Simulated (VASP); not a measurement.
Set up this calculation in VASP 6.6.1, as the native input.

```
Task                   : single point
Functional             : PBE
Potentials or basis    : VASP PAW PBE potentials, release 64 (Cu_sv_GW, O)
Cutoff                 : 820 eV
k mesh                 : 9 × 9 × 5
Occupations            : fermi-dirac, width 0.05 eV
Spin                   : no spin polarisation
Hubbard terms          : Cu d U = 8.0 eV
Dipole correction      : no
Further INCAR settings : ALGO = Normal; EDIFF = 1e-06; NBANDS = 33
```

The structure of CuO lies in POSCAR:

```
CuO
1.0
    3.2880244300      0.0000000000      0.0000000000
   -1.6440122100      2.8475126800      0.0000000000
    0.0000000000      0.0000000000      5.3850248600
Cu O
2 2
Direct
    0.6666666667      0.3333333333      0.0000000000
    0.3333333333      0.6666666667      0.5000000000
    0.6666666667      0.3333333333      0.6252000000
    0.3333333333      0.6666666667      0.1252000000
```

These files were run (other wordings do the same):

INCAR

```
SYSTEM = CuO
ALGO     = Normal         ! electronic algorithm
EDIFF    = 1E-6           ! SCF threshold, eV
ENCUT    = 820            ! plane-wave cutoff, eV
GGA      = PE             ! functional
GGA_COMPAT= .False.      
ISIF     = 2              ! what is computed and relaxed
ISMEAR   = -1             ! smearing method
LASPH    = .True.         ! aspherical terms in the spheres
LCHARG   = .False.        ! write CHGCAR
LDAU     = .True.         ! DFT+U
LDAUJ    = 0 0          
LDAUL    = 2 -1           ! shell
LDAUPRINT= 1            
LDAUTYPE = 2            
LDAUU    = 8 0            ! U, eV
LMAXMIX  = 4              ! l up to which the mixer works
LREAL    = .False.        ! projectors in reciprocal space
LWAVE    = .False.        ! write WAVECAR
NBANDS   = 33             ! bands
NELM     = 200            ! most SCF steps
PREC     = Accurate       ! precision mode
SIGMA    = 0.05           ! smearing width, eV
```

KPOINTS

```
k-points
0
Gamma
  9 9 5
  0 0 0
```

Potentials or basis: VASP PAW PBE potentials, release 64 (Cu_sv_GW, O).

Launch:

```sh
$ cat potpaw_PBE.64/Cu_sv_GW/POTCAR potpaw_PBE.64/O/POTCAR > POTCAR
$ mpirun -np 1 vasp_std > vasp.out
```

Results of the run:

```yaml
Pressure: -9.3 GPa
Largest_force: 0.008 eV/Å
Band_gap_on_the_k_mesh: zero (bands 25 and 26 overlap by 1.50 eV)
```

Caveat: the cell stands under tension; U without spin polarisation on a metal has little footing.

Wall time 2.3 min on 1 thread of Intel(R) Xeon(R) Platinum 8488C (Sapphire Rapids) (shared host), peak memory 0.29 GiB.
